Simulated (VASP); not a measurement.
Sn, 6 atoms in the cell. It takes space group Fd-3m (No. 227, cubic). The conventional cell has a = 6.656 Å, b = 6.656 Å, c = 6.656 Å, α = 90.00°, β = 90.00°, γ = 90.00°. Sn (site symmetry -43m) has 4 Sn at 2.88 Å within 3.8 Å. This isn't the form of Sn at room conditions, which is tetragonal (white tin).

* Program: VASP 6.6.1
* Task: single point
* Functional: PBE
* Potentials or basis: VASP PAW PBE potentials, release 64 (Sn_d)
* Cutoff: 520 eV
* k mesh: 6 × 6 × 3
* Occupations: fermi-dirac, width 0.02 eV
* Spin: no spin polarisation
* Dipole correction: no
* Further INCAR settings: ALGO = Normal; EDIFF = 1e-06; NBANDS = 51

Potentials or basis: VASP PAW PBE potentials, release 64 (Sn_d).

The run is started by

```sh
$ cat potpaw_PBE.64/Sn_d/POTCAR > POTCAR
$ mpirun -np 1 vasp_std > vasp.out
```

Hardware: 1 thread of Intel(R) Xeon(R) 6975P-C (Granite Rapids) (shared host).

**Question.** How long does it take, and how much memory?

**Answer.** Wall time 110 s on 1 thread of Intel(R) Xeon(R) 6975P-C (Granite Rapids), with other jobs on the host, peak memory 0.4 GiB. Counts: scf iterations 13, k points 17.
